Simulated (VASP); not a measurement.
A run of VASP 6.6.1 is set up as follows.

INCAR

```
PREC = Accurate ; ENCUT = 520
EDIFF = 1E-7 ; ISMEAR = 0
SIGMA = 0.1 ; LREAL = F
LASPH = T ; NELM = 100
ALGO = Normal ; ISIF = 2
LWAVE = F ; LCHARG = T
GGA = PS ; LELF = T
LVHAR = T ; NBANDS = 22
```

KPOINTS

```
regular mesh
0
Gamma
  9 9 4
```

File POSCAR:

```
PdPtAu
1.0
    2.7877164389      0.0000000000      0.0000000000
   -1.3938582195      2.4142332546      0.0000000000
    0.0000000000      0.0000000000      6.8890697784
Pd Pt Au
1 1 1
Direct
    0.0000000000      0.0000000000      0.3362017965
    0.6666666667      0.3333333333      0.6608924579
    0.3333333333      0.6666666667      0.0029057457
```

Potentials or basis: VASP PAW PBE potentials, release 64 (Pd, Pt, Au).

Launch:

```sh
$ cat potpaw_PBE.64/Pd/POTCAR potpaw_PBE.64/Pt/POTCAR potpaw_PBE.64/Au/POTCAR > POTCAR
$ mpirun -np 1 vasp_std > vasp.out
```

Problem. What does it give for the pressure?

Solution. -0.3 GPa.

Stress tensor (GPa, compression positive):
```
-0.34  0.00  0.00
 0.00 -0.34  0.00
 0.00  0.00 -0.14
```

Caveat: the PAW data sets were made with another functional, which shifts forces and pressure a little.

The PBEsol single point behind this (3 atoms in its input) took 60 s (wall time) on one MPI rank of Intel Xeon Platinum 8259CL (Skylake/Cascade Lake). The host was shared with other jobs.
